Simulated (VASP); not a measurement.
CaGa2:

```
CELL_PARAMETERS angstrom
4.23886 0.00000 0.00000
-2.11943 3.67096 0.00000
0.00000 0.00000 4.41641
ATOMIC_POSITIONS crystal
Ca 0.00000 0.00000 0.00000
Ga 0.33333 0.66667 0.50000
Ga 0.66667 0.33333 0.50000
```

```yaml
Program: VASP 6.6.1
Task: relaxation of volume and atoms at fixed shape
Functional: LDA
Potentials_or_basis: VASP PAW LDA potentials, release 64 (Ca_sv, Ga_d)
Cutoff: 500 eV
k_mesh: 5 × 5 × 4
Occupations: fermi-dirac, width 0.1 eV
Spin: no spin polarisation
```

At the start: pressure -3.3 GPa; volume 22.91 Å³/atom.

Question: How do energy, volume and symmetry change on relaxing?

Answer: Over 3 steps the energy falls by 14.9 meV/atom and the volume is 21.55 Å³/atom (-5.9 %); space group P6/mmm (No. 191, to 0.1 Å) before and after.

The path:
```tsv
step	energy change (eV)	largest force (eV/Å)	pressure (GPa)	volume (Å³)
1	0.0000	0.0000	-3.33	68.72
2	-0.0438	0.0000	0.55	64.09
3	-0.0447	0.0000	-0.01	64.64
```

Final structure:
```cif
data_structure
_symmetry_space_group_name_H-M 'P 1'
_symmetry_Int_Tables_number 1
_cell_length_a 4.1532
_cell_length_b 4.1532
_cell_length_c 4.3272
_cell_angle_alpha 90.000
_cell_angle_beta 90.000
_cell_angle_gamma 120.000
_cell_volume 64.64
loop_
_atom_site_label
_atom_site_type_symbol
_atom_site_fract_x
_atom_site_fract_y
_atom_site_fract_z
_atom_site_occupancy
Ca1 Ca 0.00000 0.00000 0.00000 1
Ga1 Ga 0.33333 0.66667 0.50000 1
Ga2 Ga 0.66667 0.33333 0.50000 1
```

Run time: the LDA cell relaxation behind this (3 atoms in its input) took 46 s of wall time on one MPI rank of Intel Xeon (Emerald Rapids). Command: `mpirun -np 1 vasp_std > vasp.out`. The host was shared, so the time is rough.
